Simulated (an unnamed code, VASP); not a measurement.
## Two plane-wave programs on TePb2S

File INCAR:

```
SYSTEM = TePb2S
PREC = Accurate ; ENCUT = 500
EDIFF = 1E-6 ; ISMEAR = 0
SIGMA = 0.05 ; LREAL = .False.
LASPH = .True. ; NELM = 120
ALGO = Normal ; ISIF = 2
LWAVE = .False. ; LCHARG = .True.
GGA = CA ; LELF = .True.
LVHAR = .True. ; NBANDS = 28
GGA_COMPAT = .False.
```

File KPOINTS:

```
regular mesh
0
Gamma
  9 9 9
  0 0 0
```

Contents of POSCAR:

```
TePb2S
1.0
    2.1613616598      1.2478627361      7.0396532583
   -2.1613616598      1.2478627361      7.0396532583
    0.0000000000     -2.4957254723      7.0396532583
Te Pb S
1 2 1
Direct
    0.5016978801      0.5016978801      0.5016978801
    0.7513312375      0.7513312375      0.7206788277
    0.2485719488      0.2485719488      0.2792243586
   -0.0061319308     -0.0061319308     -0.0061319308
```

Input for the unnamed code:

```yaml
crystal:
  lattice:
    - [2.1613616598, 1.2478627361, 7.0396532583]
    - [-2.1613616598, 1.2478627361, 7.0396532583]
    - [0.0, -2.4957254723, 7.0396532583]
  atoms:
    - { symbol: Te, position: [0.5016978801, 0.5016978801, 0.5016978801] }
    - { symbol: Pb, position: [0.7513312375, 0.7513312375, 0.7206788277] }
    - { symbol: Pb, position: [0.2485719488, 0.2485719488, 0.2792243586] }
    - { symbol: S, position: [-0.0061319308, -0.0061319308, -0.0061319308] }
basis:
  ecutwfc: 420
kpoints:
  mp_grid: { grid: [9, 9, 9] }
hamiltonian:
  xc: lda
  pseudopotentials: { kind: paw }
scf:
  occupations: { method: gaussian, width: 0.05 }
  algorithm: density_mixing
output:
  forces: true
  eigenvalues: true
  stress: true
```

Alike in both runs: task single point; functional LDA; k mesh 9 × 9 × 9; occupations gaussian, width 0.05 eV; no spin polarisation.

|  | VASP | unnamed code |
| --- | --- | --- |
| version | VASP 6.6.1 | unnamed code |
| potentials or method | VASP PAW LDA potentials, release 64 (Te, Pb_d, S), cutoff 500 eV | scalar-relativistic, plane waves, PAW |
| valence electrons in the cell | 40 | 50 |

|  | VASP | unnamed code | unnamed code less VASP |
| --- | --- | --- | --- |
| gap on the k mesh at the Fermi level (eV) | 0.51 | 0.53 | +0.022 |
| pressure (GPa) | 0.3 | 0.2 | -0.07 |
| traceless stress, the component that is largest in VASP (GPa) | 0.17 | 0.17 | -0.003 |
| rms of the force components (eV/Å) | 0.210 | 0.209 | -0.0006 |

LDA's correlation is that of Perdew and Zunger in VASP and of Perdew and Wang (1992) in the unnamed code. Atom by atom the forces differ by 0.003 eV/Å (rms over components). VASP's potentials hold 40 valence electrons a cell and the unnamed code's 50, so a difference there can come from the potentials and not from the codes.

Neither program's run includes spin-orbit coupling.

Cost of the runs:

|  | unnamed code | VASP |
| --- | --- | --- |
| wall time | 117 s | not given |
| run on | 1 thread | 1 core |
| processor | Arm Neoverse N1 | Intel Xeon 6975P-C (Granite Rapids) |
| launch command | `dft run input.yaml --threads 1 --pin off --max-ram 2048MiB --backend cpu --events-out ev --progress --plain --runs-dir out` | `mpirun -np 1 vasp_std > vasp.out` |

Each run was timed once on a host shared with other jobs, which can slow it. A run may also have computed things that aren't shown. The unnamed code was a development build.
